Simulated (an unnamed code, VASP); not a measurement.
**Two plane-wave programs on Hg4S3O**

File INCAR:

```
ALGO     = Normal         # electronic algorithm
EDIFF    = 1E-7           # SCF threshold, eV
ENCUT    = 520            # plane-wave cutoff, eV
GGA      = PE             # functional
ISIF     = 2              # what is computed and relaxed
ISMEAR   = -1             # smearing method
LASPH    = True           # aspherical terms in the spheres
LCHARG   = False          # write CHGCAR
LREAL    = False          # projectors in reciprocal space
LWAVE    = False          # write WAVECAR
NBANDS   = 46             # bands
NELM     = 80             # most SCF steps
PREC     = Accurate       # precision mode
SIGMA    = 0.02           # smearing width, eV
```

File KPOINTS:

```
k-points
0
Gamma
  4 4 4
```

Contents of POSCAR:

```
Hg4S3O
1.0
    5.6944169383      0.0000000000      0.0000000000
    0.0000000000      5.6944169383      0.0000000000
    0.0000000000      0.0000000000      5.6944169383
O Hg S
1 4 3
Direct
    0.0000000000      0.0000000000      0.0000000000
    0.7674278143      0.7674278143      0.7674278143
    0.2325721857      0.2325721857      0.7674278143
    0.2325721857      0.7674278143      0.2325721857
    0.7674278143      0.2325721857      0.2325721857
    0.5000000000      0.5000000000      0.0000000000
    0.5000000000      0.0000000000      0.5000000000
    0.0000000000      0.5000000000      0.5000000000
```

Input for the unnamed code:

```yaml
crystal:
  lattice:
    - [5.6944169383, 0.0, 0.0]
    - [0.0, 5.6944169383, 0.0]
    - [0.0, 0.0, 5.6944169383]
  atoms:
    - { symbol: O, position: [0.0, 0.0, 0.0] }
    - { symbol: Hg, position: [0.7674278143, 0.7674278143, 0.7674278143] }
    - { symbol: S, position: [0.5, 0.5, 0.0] }
    - { symbol: Hg, position: [0.2325721857, 0.2325721857, 0.7674278143] }
    - { symbol: S, position: [0.5, 0.0, 0.5] }
    - { symbol: Hg, position: [0.2325721857, 0.7674278143, 0.2325721857] }
    - { symbol: S, position: [0.0, 0.5, 0.5] }
    - { symbol: Hg, position: [0.7674278143, 0.2325721857, 0.2325721857] }
kpoints:
  mp_grid: { grid: [4, 4, 4] }
hamiltonian:
  xc: pbe
scf:
  occupations: { method: fermi_dirac, width: 0.02 }
  n_extra_bands: 6
output:
  forces: true
  stress: true
  eigenvalues: true
```

Alike in both runs: task single point; functional PBE; k mesh 4 × 4 × 4; occupations fermi-dirac, width 0.02 eV; no spin polarisation.

|  | VASP | unnamed code |
| --- | --- | --- |
| version | VASP 6.6.1 | unnamed code |
| potentials or method | VASP PAW PBE potentials, release 64 (O, Hg, S) | plane waves, PAW |
| plane-wave cutoff (eV) | 520 | 420 |
| valence electrons in the cell | 72 | 104 |

|  | VASP | unnamed code | unnamed code less VASP |
| --- | --- | --- | --- |
| pressure (GPa) | 4.5 | 4.0 | -0.43 |
| rms of the force components (eV/Å) | 0.004 | 0.005 | +0.0014 |

VASP's potentials hold 72 valence electrons a cell and the unnamed code's 104, so a difference there can come from the potentials and not from the codes.

Neither program's run includes spin-orbit coupling.

How long it took:

|  | unnamed code | VASP |
| --- | --- | --- |
| wall time | 4.3 s | not given |
| run on | 2 threads | 1 core |
| processor | Arm Neoverse V2 | AMD EPYC 9R45 (Zen 5) |
| launch command | `dft run input.yaml --threads 2 --pin off --max-ram 3686MiB --backend cpu --events-out ev --progress --plain --runs-dir out` | `mpirun -np 1 vasp_std > vasp.out` |

Each time is that of a single run on a shared host, so it is rough. A time includes anything else that the run computed. The unnamed code was a development build.
